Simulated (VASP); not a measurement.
Write the native input for VASP 6.6.1 that does the following.

* Task: single point
* Functional: PBEsol
* Potentials or basis: VASP PAW PBE potentials, release 64 (Ac, Te)
* Cutoff: 520 eV
* k mesh: 8 × 8 × 8
* Occupations: gaussian, width 0.05 eV
* Spin: no spin polarisation
* Dipole correction: no
* Further INCAR settings: ALGO = Normal; EDIFF = 1e-07; NBANDS = 16

The structure of AcTe lies in POSCAR:

```
AcTe
1.0
    0.0000000000      3.6854865304      3.6854865304
    3.6854865304      0.0000000000      3.6854865304
    3.6854865304      3.6854865304      0.0000000000
Ac Te
1 1
Direct
    0.0000000000      0.0000000000      0.0000000000
    0.2500000000      0.2500000000      0.2500000000
```

One way to write it, as run:

INCAR

```
ALGO = Normal
EDIFF = 1E-7
ENCUT = 520
GGA = PS
ISIF = 2
ISMEAR = 0
LASPH = T
LCHARG = T
LELF = T
LREAL = F
LVHAR = T
LWAVE = F
NBANDS = 16
NELM = 60
PREC = Accurate
SIGMA = 0.05
```

KPOINTS

```
k-points
0
Gamma
  8 8 8
```

Potentials or basis: VASP PAW PBE potentials, release 64 (Ac, Te).

Launch:

```sh
$ cat potpaw_PBE.64/Ac/POTCAR potpaw_PBE.64/Te/POTCAR > POTCAR
$ mpirun -np 1 vasp_std > vasp.out
```

It gave:

```
Pressure               : 0.0 GPa
Band gap on the k mesh : zero (an odd number of electrons rules out a gap without spin polarisation)
```

Caveat: the PAW data sets were made with another functional, which shifts forces and pressure a little; spin-orbit coupling is left out, which moves the levels of the heavy elements; an odd number of electrons without spin polarisation forces a metal; a magnetic or distorted state may lie lower.

It took 42 s on 1 thread of AMD EPYC 9R45 96-Core Processor (Zen 5), on a shared host, peak memory 0.25 GiB.
